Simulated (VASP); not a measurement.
# Al9N in VASP: relaxation of the atoms with PBEsol

Aim: the relaxation of the atoms of Al9N with PBEsol.

Program: VASP 6.6.1. These are calculated values, not measurements. Logs are shortened: lines on timing, memory, paths and dates and some standing lists are left out, and cuts for length are marked.

## 1. The cell of the first run

The cell holds a slab with vacuum, 10 atoms: a = 2.836 Å, b = 9.744 Å, c = 20.252 Å, α = 90.00°, β = 90.00°, γ = 98.37°.

## 2. Relaxation of the atoms, PBEsol

Contents of INCAR:

```
SYSTEM = Al9N
  PREC = Accurate
  ENCUT = 520
  EDIFF = 1E-6
  ISMEAR = 0
  SIGMA = 0.1
  LREAL = .FALSE.
  LASPH = .TRUE.
  NELM = 100
  ALGO = Fast
  ISIF = 2
  LWAVE = .FALSE.
  LCHARG = .FALSE.
  LDIPOL = .TRUE.
  IDIPOL = 3
  DIPOL = 0.5 0.5 0.330
  GGA = PS
  IBRION = 2
  NSW = 36
  EDIFFG = -0.025
```

Contents of KPOINTS:

```
regular mesh
0
G
  9 3 1
  0 0 0
```

Contents of POSCAR:

```
Al9N
1.0
    2.8360890836      0.0000000000      0.0000000000
   -1.4180445418      9.6401013232      0.0000000000
    0.0000000000      0.0000000000     20.2523775136
Al N
9 1
Selective dynamics
Direct
    0.5324569575      0.0649139150      0.1975076752  F F F
    0.6709806898      0.3419613796      0.2463716781  F F F
    0.2986854362      0.5973708725      0.2561444786  F F F
    0.9263901827      0.8527803654      0.2659172793  F F F
    0.0640247854      0.1277465523      0.3150759955  F F F
    0.2000840310      0.4041004175      0.3702277332  F F F
    0.8287416372      0.6594765630      0.3778305230  F F F
    0.4529560437      0.9112537656      0.3867831574  F F F
    0.5925587481      0.1816395522      0.4321654338  F F F
    1.0925587481      0.9316395522      0.4494074337  F F T
```

Potentials or basis: VASP PAW PBE potentials, release 64 (Al, N).

Run with:

```
$ cat potpaw_PBE.64/Al/POTCAR potpaw_PBE.64/N/POTCAR > POTCAR
$ mpirun -np 1 vasp_std > vasp.out
```

OUTCAR:

```text
SYSTEM = Al9N
   PREC = Accurate
   ENCUT = 520
   EDIFF = 1E-6
   ISMEAR = 0
   LREAL = .FALSE.
   LASPH = .TRUE.
   NELM = 100
   ISIF = 2
   GGA = PS
   IBRION = 2
   NSW = 36
   EDIFFG = -0.025

 ion  position               nearest neighbor table
   1  0.532  0.065  0.198-   5 2.84   5 2.84   2 2.85   4 2.85   4 2.85
   2  0.671  0.342  0.246-   3 2.85   3 2.85   1 2.85   5 2.87   5 2.87   6 2.94   6 2.95
   3  0.299  0.597  0.256-   2 2.85   2 2.85   4 2.85   4 2.85   7 2.90   7 2.91   6 2.97
   4  0.926  0.853  0.266-   5 2.83   3 2.85   3 2.85   1 2.85   1 2.85   8 2.88   8 2.89   7 2.93

   5  0.064  0.128  0.315-   9 2.81   9 2.81   4 2.83   1 2.84   1 2.84   2 2.87   2 2.87   6 2.89
                             8 2.91   8 2.92
   6  0.200  0.404  0.370-   7 2.84   7 2.85   9 2.86   9 2.87   5 2.89   2 2.94   2 2.95   3 2.97

   7  0.829  0.659  0.378-   8 2.81   8 2.82   6 2.84   6 2.85   3 2.90   3 2.91   4 2.93
   8  0.453  0.911  0.387-  10 1.66  10 2.20   9 2.76   7 2.81   7 2.82   4 2.88   4 2.89   5 2.91
                             5 2.92
   9  0.593  0.182  0.432-   8 2.76   5 2.81   5 2.81   6 2.86   6 2.87
  10  0.093  0.932  0.449-   8 1.66   8 2.20

  LATTYP: Found a base centered orthorhombic cell.
 ALAT       =     2.8360890836
 B/A-ratio  =     6.7981653883
 C/A-ratio  =     7.1409525289

  Lattice vectors:

 A1 = (   1.4180445418,  -9.6401013232,   0.0000000000)
 A2 = (   1.4180445418,   9.6401013232,   0.0000000000)
 A3 = (   0.0000000000,   0.0000000000,  20.2523775136)

Analysis of symmetry for initial positions (statically):
=====================================================================
 Subroutine PRICEL returns:
 Original cell was already a primitive cell.

 Routine SETGRP: Setting up the symmetry group for a
 base centered orthorhombic supercell.

 Subroutine GETGRP returns: Found  1 space group operations
 (whereof  1 operations were pure point group operations)
 out of a pool of  8 trial point group operations.

The static configuration has the point symmetry C_1 .

Analysis of symmetry for dynamics (positions and initial velocities):
=====================================================================
 Subroutine PRICEL returns:
 Original cell was already a primitive cell.

 Routine SETGRP: Setting up the symmetry group for a
 base centered orthorhombic supercell.

 Subroutine GETGRP returns: Found  1 space group operations
 (whereof  1 operations were pure point group operations)
 out of a pool of  8 trial point group operations.

The dynamic configuration has the point symmetry C_1 .

Analysis of constrained symmetry for selective dynamics:
=====================================================================
 Subroutine PRICEL returns:
 Original cell was already a primitive cell.

 Routine SETGRP: Setting up the symmetry group for a
 base centered orthorhombic supercell.

 Subroutine GETGRP returns: Found  1 space group operations
 (whereof  1 operations were pure point group operations)
 out of a pool of  8 trial point group operations.

The constrained configuration has the point symmetry C_1 .

 Subroutine INISYM returns: Found  1 space group operations
 (whereof  1 operations are pure point group operations),
 and found     1 'primitive' translations

----------------------------------------------------------------------------------------

                                     Primitive cell

  volume of cell :     553.7038

  direct lattice vectors                    reciprocal lattice vectors
     2.836089084  0.000000000  0.000000000     0.352598233  0.051866675  0.000000000
    -1.418044542  9.640101323  0.000000000     0.000000000  0.103733350  0.000000000
     0.000000000  0.000000000 20.252377514     0.000000000  0.000000000  0.049376919

  length of vectors
     2.836089084  9.743839276 20.252377514     0.356392573  0.103733350  0.049376919

  position of ions in fractional coordinates (direct lattice)
     0.532456958  0.064913915  0.197507675
     0.670980690  0.341961380  0.246371678
     0.298685436  0.597370873  0.256144479
     0.926390183  0.852780365  0.265917279
     0.064024785  0.127746552  0.315075996
     0.200084031  0.404100417  0.370227733
     0.828741637  0.659476563  0.377830523
     0.452956044  0.911253766  0.386783157
     0.592558748  0.181639552  0.432165434
     0.092558748  0.931639552  0.449407434

  ion indices of the primitive-cell ions
   primitive index   ion index
                 1           1
                 2           2
                 3           3
                 4           4
                 5           5
[... 26 lines left out ...]

 -----------------------------------------------------------------------------
|                                                                             |
|           W    W    AA    RRRRR   N    N  II  N    N   GGGG   !!!           |
|           W    W   A  A   R    R  NN   N  II  NN   N  G    G  !!!           |
|           W    W  A    A  R    R  N N  N  II  N N  N  G       !!!           |
|           W WW W  AAAAAA  RRRRR   N  N N  II  N  N N  G  GGG   !            |
|           WW  WW  A    A  R   R   N   NN  II  N   NN  G    G                |
|           W    W  A    A  R    R  N    N  II  N    N   GGGG   !!!           |
|                                                                             |
|     Your reciprocal lattice and k-lattice belong to different lattice       |
|     classes:                                                                |
|                                                                             |
|        The reciprocal lattice is base centered orthorhombic,                |
|        whereas your k-lattice is simple monoclinic.                         |
|                                                                             |
|     Results are often still useful ...                                      |
|                                                                             |
 -----------------------------------------------------------------------------

 WARNING: IBZKPT: internal override: KBLOWUP is changed to .FALSE.
      ... skipping the blow-up phase ...

 Subroutine IBZKPT returns following result:
 ===========================================

 Found     14 irreducible k-points:

 Following reciprocal coordinates:
            Coordinates               Weight
  0.000000  0.000000  0.000000      1.000000
  0.111111  0.000000  0.000000      2.000000
  0.222222  0.000000  0.000000      2.000000
  0.333333  0.000000  0.000000      2.000000
  0.444444  0.000000  0.000000      2.000000
  0.000000  0.333333  0.000000      2.000000
  0.111111  0.333333  0.000000      2.000000
  0.222222  0.333333  0.000000      2.000000
  0.333333  0.333333  0.000000      2.000000
  0.444444  0.333333  0.000000      2.000000
 -0.444444  0.333333  0.000000      2.000000
 -0.333333  0.333333  0.000000      2.000000
 -0.222222  0.333333  0.000000      2.000000
 -0.111111  0.333333  0.000000      2.000000
   k-points           NKPTS =     14   k-points in BZ     NKDIM =     14   number of bands    NBANDS=     22
   number of dos      NEDOS =    301   number of ions     NIONS =     10
   total plane-waves  NPLWV = 276480
   dimension x,y,z NGX =    24 NGY =   72 NGZ =  160
   dimension x,y,z NGXF=    48 NGYF=  144 NGZF=  320
   ions per type =               9   1
   NGX,Y,Z   is equivalent  to a cutoff of  14.07, 12.28, 13.13 a.u.
   NGXF,Y,Z  is equivalent  to a cutoff of  28.14, 24.57, 26.27 a.u.
 SYSTEM =  Al9N
   PREC   = accura    normal or accurate (medium, high low for compatibility)
   ISTART =      0    job   : 0-new  1-cont  2-samecut
   ICHARG =      2    charge: 1-file 2-atom 10-const
   ISPIN  =      1    spin polarized calculation?
   LNONCOLLINEAR =      F non collinear calculations
   LSORBIT =      F    spin-orbit coupling
   LASPH  =      T    aspherical Exc in radial PAW
   ENCUT  =  520.0 eV  38.22 Ry    6.18 a.u.   5.27 18.12 37.66*2*pi/ulx,y,z
   NELM   =    100;   NELMIN=  2; NELMDL= -5     # of ELM steps
   EDIFF  = 0.1E-05   stopping-criterion for ELM
   LREAL  =      F    real-space projection
   EDIFFG = -.3E-01   stopping-criterion for IOM
   NSW    =     36    number of steps for IOM
   IBRION =      2    ionic relax: 0-MD 1-quasi-New 2-CG
   NFREE  =      1    steps in history (QN), initial steepest desc. (CG)
   ISIF   =      2    stress and relaxation
   ISYM   =      2    0-nonsym 1-usesym 2-fastsym
   POTIM  = 0.5000    time-step for ionic-motion
   TEBEG  =    0.0;   TEEND  =   0.0 temperature during run
   PSTRESS=    0.0 pullay stress
   NELECT =      32.0000    total number of electrons
   NUPDOWN=      -1.0000    fix difference up-down
   EMIN   =  10.00;   EMAX   =-10.00  energy-range for DOS
   EFERMI =   0.00;   METHOD = LEGACY
   ISMEAR =     0;   SIGMA  =   0.10  broadening in eV -4-tet -1-fermi 0-gaus
   EFERMI_NEDOS =   21; number of points for ismear=-14 and -15
   IALGO  =     68    algorithm
   IMIX   =      4    mixing-type and parameters
     AMIX     =   0.40;   BMIX     =  1.00
     AMIX_MAG =   1.60;   BMIX_MAG =  1.00
  volume/ion in A,a.u.               =      55.37       373.66
  Fermi-wavevector in a.u.,A,eV,Ry     =   0.632945  1.196092  5.450750  0.400619
  Thomas-Fermi vector in A             =   1.696433
   LORBIT       =      0    0 simple, 1 ext, 2 COOP (PROOUT), +10 PAW based schemes
   GGA     = PS    functional components
   LHFCALC =     F    Hartree Fock is set to
   AEXX    =    0.0000 exact exchange contribution
   IVDW    =     0    specifies the selected vdW correction
   LEPSILON=     F    determine dielectric tensor
   LRPA    =     F    only Hartree local field effects (RPA)
 conjugate gradient relaxation of ions
 non-spin polarized calculation
 RMM-DIIS sequential band-by-band and
 Gauss-broadening in eV      SIGMA  =   0.10
  energy-cutoff  :      520.00
  volume of cell :      553.70
 maximum number of plane-waves:     14935
 NGX is ok and might be reduce to    24

--------------------------------------- Ionic step        1  -------------------------------------------

 number of electron      32.0000000 magnetization

 Free energy of the ion-electron system (eV)
  ---------------------------------------------------
  ext. energy  EPLUGINS =         0.00000000
  ---------------------------------------------------
  free energy    TOTEN  =       -40.12488109 eV

  energy without entropy =      -40.10615347  energy(sigma->0) =      -40.11551728

------------------------ aborting loop because EDIFF is reached ----------------------------------------

  FORCE on cell =-STRESS in cart. coord.  units (eV):
  Direction    XX          YY          ZZ          XY          YZ          ZX
  --------------------------------------------------------------------------------------
  -------------------------------------------------------------------------------------
  Total       -4.8505872     -7.2136305      3.3013293     -1.1394956      0.8160711     -5.0963593
  in kB      -14.0354847    -20.8731021      9.5526078     -3.2972034      2.3613540    -14.7466422
  external PRESSURE =      -8.4519930 kB  Pullay stress =       0.0000000 kB
[... 75 lines left out ...]
--------------------------------------- Ionic step        3  -------------------------------------------

 number of electron      32.0000000 magnetization

 dipolmoment           0.000000      0.000000      0.151759 electrons x Angstroem

 Free energy of the ion-electron system (eV)
  ---------------------------------------------------
  ext. energy  EPLUGINS =         0.00000000
  ---------------------------------------------------
  free energy    TOTEN  =       -40.18793537 eV

  energy without entropy =      -40.16890732  energy(sigma->0) =      -40.17842135

 E-fermi :  -1.2013     XC(G=0):  -3.8246

 val. band max:       -1.2389902225   @ k =   0.4444   0.0000   0.0000
 cond. band min:      -1.1714874930   @ k =  -0.2222   0.3333   0.0000
 fundamental gap:      0.0675027296
 Fermi energy:        -1.2013014609

 k-point     1 :       0.0000    0.0000    0.0000
  band No.  band energies     occupation
      1     -14.9760      2.00000
      2     -11.1856      2.00000
      3      -9.8260      2.00000
      4      -9.6050      2.00000
      5      -8.6153      2.00000
      6      -7.2625      2.00000
[... 339 lines left out ...]
     21       1.4548      0.00000
     22       1.6712      0.00000

------------------------ aborting loop because EDIFF is reached ----------------------------------------

 vacuum level on the upper side and lower side of the slab       (xc-potential included)         0.353        -0.655

  FORCE on cell =-STRESS in cart. coord.  units (eV):
  Direction    XX          YY          ZZ          XY          YZ          ZX
  --------------------------------------------------------------------------------------
  -------------------------------------------------------------------------------------
  Total       -6.6569642     -7.4030182      1.3366025     -0.8429355      0.6506661     -3.3546957
  in kB      -19.2623523    -21.4211073      3.8675449     -2.4390880      1.8827440     -9.7070268
  external PRESSURE =     -12.2719716 kB  Pullay stress =       0.0000000 kB
[... 25 lines left out ...]
  FREE ENERGIE OF THE ION-ELECTRON SYSTEM (eV)
  ---------------------------------------------------
  free  energy   TOTEN  =       -40.1879353750 eV

  energy  without entropy=      -40.1689073249  energy(sigma->0) =      -40.17842135

 reached required accuracy - stopping structural energy minimisation

 vacuum level on the upper side and lower side of the slab         3.997         2.946
```

Run time: 20 min. Hardware: 1 thread of Oxide Virtual Turin-like, shared host; peak memory 0.63 GiB.

What came out:

| Property | Result |
| --- | --- |
| Free energy | -40.1879 eV |
| Energy gained by relaxing | 6.3 meV/atom |
| Ionic steps | 3 |
| Band gap on the k mesh | zero (bands 16 and 17 overlap by 0.38 eV) |

Step by step:
| step | energy change (eV) | largest force on free atoms (eV/Å) | pressure (GPa) |
| --- | --- | --- | --- |
| 1 | 0.0000 | 1.4938 | -0.85 |
| 2 | -0.0613 | 0.2403 | -1.17 |
| 3 | -0.0631 | 0.0031 | -1.23 |

Final structure:
```xyz
10
Lattice="2.8361 0.0000 0.0000 -1.4180 9.6401 0.0000 0.0000 0.0000 20.2524" Properties=species:S:1:pos:R:3 pbc="T T T"
Al    1.4180    0.6258    4.0000
Al    1.4180    3.2965    4.9896
Al    0.0000    5.7587    5.1875
Al    1.4180    8.2209    5.3855
Al    0.0004    1.2315    6.3810
Al   -0.0056    3.8956    7.4980
Al    1.4152    6.3574    7.6520
Al   -0.0076    8.7846    7.8333
Al    1.4230    1.7510    8.7524
N    -1.0586    8.9811    9.1889
```

Caveat: the PAW data sets were made with another functional, which shifts forces and pressure a little.

The gap in the log of VASP goes by the Fermi energy; the results here count the filled bands.